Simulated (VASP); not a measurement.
The system is SmZn3I2.

```
Sm Zn I
1.0
    -3.16769    3.16769    4.33987
     3.16769   -3.16769    4.33987
     3.16769    3.16769   -4.33987
Sm Zn I
1 3 2
Direct
  0.00000 0.00000 0.00000
  0.72535 0.72535 0.00000
  0.27465 0.27465 0.00000
  0.50000 0.50000 0.00000
  0.75000 0.25000 0.50000
  0.25000 0.75000 0.50000
```

The cell was generated, and may not be a known phase.

- Program: VASP 6.6.1
- Task: relaxation of cell and atoms
- Functional: PBE
- Potentials or basis: VASP PAW PBE potentials, release 64 (Sm_3, Zn, I), 4f in core
- Cutoff: 500 eV
- k mesh: 4 × 4 × 4
- Occupations: gaussian, width 0.2 eV
- Spin: no spin polarisation

At the start: pressure 12.7 GPa; volume 29.03 Å³/atom.

Question: How do energy, volume and symmetry change on relaxing?

Answer: Over 8 steps the energy falls by 578.7 meV/atom and the volume is 33.39 Å³/atom (+15.0 %); space group I4/mmm (No. 139, to 0.1 Å) before and after.

Step by step:
```csv
step,energy change (eV),largest force (eV/Å),pressure (GPa),volume (Å³)
1,0.0000,2.6737,12.74,174.19
2,-2.8146,0.3780,-2.28,231.73
3,-3.3511,0.9026,-0.01,206.57
4,-3.3509,0.8943,-0.44,209.43
5,-3.3539,0.9004,-0.27,208.24
6,-3.4208,0.5616,-0.44,207.04
7,-3.4605,0.0748,-0.59,205.07
8,-3.4720,0.0730,-0.02,200.31
```

Final structure:
```
Sm Zn I
1.0
    -3.09018    3.09018    5.24419
     3.09018   -3.09018    5.24419
     3.09018    3.09018   -5.24419
Sm Zn I
1 3 2
Direct
  0.00000 0.00000 0.00000
  0.72475 0.72475 0.00000
  0.27525 0.27525 0.00000
  0.50000 0.50000 0.00000
  0.75000 0.25000 0.50000
  0.25000 0.75000 0.50000
```

Caveat: the run has no spin polarisation; the relaxation stopped at a loose force limit of 0.08 eV/Å, so its end isn't a converged minimum.

Time and hardware: the PBE cell relaxation behind this (6 atoms in its input) took 8.3 min on one MPI rank of Intel Xeon 6975P-C (Granite Rapids). Launch command: `mpirun -np 1 vasp_std > vasp.out`. The host was shared with other jobs, which can slow a run.
